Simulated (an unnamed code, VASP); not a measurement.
## Two plane-wave programs on Al3GaN4

```
CELL_PARAMETERS angstrom
-5.03808 0.00000 -0.00006
0.00000 -3.12495 0.00000
-0.00665 0.00000 16.82079
ATOMIC_POSITIONS crystal
Al 0.50016 0.50000 0.53663
Al 0.49993 0.50000 0.21498
Al 0.99941 0.50000 0.10807
Al 0.99964 0.50000 0.42972
Al 0.99941 0.00000 0.58950
Al 0.99919 0.00000 0.26785
Ga 0.50054 0.00000 0.05381
Ga 0.50077 0.00000 0.37546
N 0.88933 0.00000 0.05385
N 0.88956 0.00000 0.37550
N 0.87771 0.50000 0.53659
N 0.87748 0.50000 0.21494
N 0.37466 0.50000 0.10993
N 0.37489 0.50000 0.43158
N 0.37700 0.00000 0.58764
N 0.37678 0.00000 0.26599
```

Alike in both runs: task single point; functional r2SCAN; k mesh 5 × 7 × 2; occupations gaussian, width 0.05 eV; no spin polarisation.

|  | VASP | unnamed code |
| --- | --- | --- |
| version | VASP 6.6.1 | unnamed code |
| potentials or method | VASP PAW PBE potentials, release 64 (Al, Ga_d, N) | scalar-relativistic, plane waves, PAW |
| plane-wave cutoff (eV) | 520 | 500 |
| valence electrons in the cell | 84 | 84 |

The unnamed code gave:

| Item | Value |
| --- | --- |
| gap on the k mesh at the Fermi level (eV) | 1.47 |
| least direct gap on the mesh (eV) | 1.55 |
| rms of the force components (eV/Å) | 0.825 |

What did VASP give for the same quantities?

gap on the k mesh at the Fermi level (eV): 1.46; least direct gap on the mesh (eV): 1.55; rms of the force components (eV/Å): 0.815.

VASP's potentials were made for PBE, not for r2SCAN. Atom by atom the forces differ by 0.031 eV/Å (rms over components). The functional is the same, so the differences come from potentials, cutoffs and numerics.

Cost of the runs:

|  | VASP | unnamed code |
| --- | --- | --- |
| wall time | not given | 46 s |
| run on | 1 core | 2 threads |
| processor | Intel Xeon 6975P-C (Granite Rapids) | Arm Neoverse V1 |
| launch command | `mpirun -np 1 vasp_std > vasp.out` | `dft run input.yaml --threads 2 --pin off --max-ram 5120MiB --backend cpu --events-out ev --progress --plain --runs-dir out` |

Each run was timed once on a host shared with other jobs, which can slow it. A time includes anything else that the run computed. The unnamed code was a development build.
